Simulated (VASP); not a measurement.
Input of a VASP 6.6.1 run:

INCAR

```
SYSTEM = Ir
ALGO = Fast
EDIFF = 1E-6
ENCUT = 520
GGA = PE
ISIF = 2
ISMEAR = 0
LASPH = .TRUE.
LCHARG = .FALSE.
LREAL = .FALSE.
LWAVE = .FALSE.
NBANDS = 16
NELM = 60
PREC = Accurate
SIGMA = 0.15
```

File KPOINTS:

```
k-points
0
G
  24 24 12
  0 0 0
```

The input POSCAR:

```
Ir
1.0
    2.5209784096      0.0000000000      0.0000000000
   -1.2604892048      2.1832313451      0.0000000000
    0.0000000000      0.0000000000      5.3152050834
Ir
2
Direct
    0.6666666667      0.3333333333      0.7500000000
    0.3333333333      0.6666666667      0.2500000000
```

Potentials or basis: VASP PAW PBE potentials, release 64 (Ir).

Run with:

```sh
$ cat potpaw_PBE.64/Ir/POTCAR > POTCAR
$ mpirun -np 1 vasp_std > vasp.out
```

Q: Predict the band gap on the k mesh.

A: Zero (bands 9 and 10 overlap by 3.58 eV).

Q: Estimate the pressure.

A: 31.0 GPa.

Stress tensor (GPa, compression positive):
```
 63.06   0.00   0.00
  0.00  63.06   0.00
  0.00   0.00 -33.18
```

Caveat: the stress differs along the axes, from -33 to 63 GPa; spin-orbit coupling is left out, which moves the levels of the heavy elements.

Cost: the PBE single point behind this (2 atoms in its input) needed 1.9 min of wall time on one MPI rank of Intel Xeon 6975P-C (Granite Rapids). The host was shared, so the time is rough.
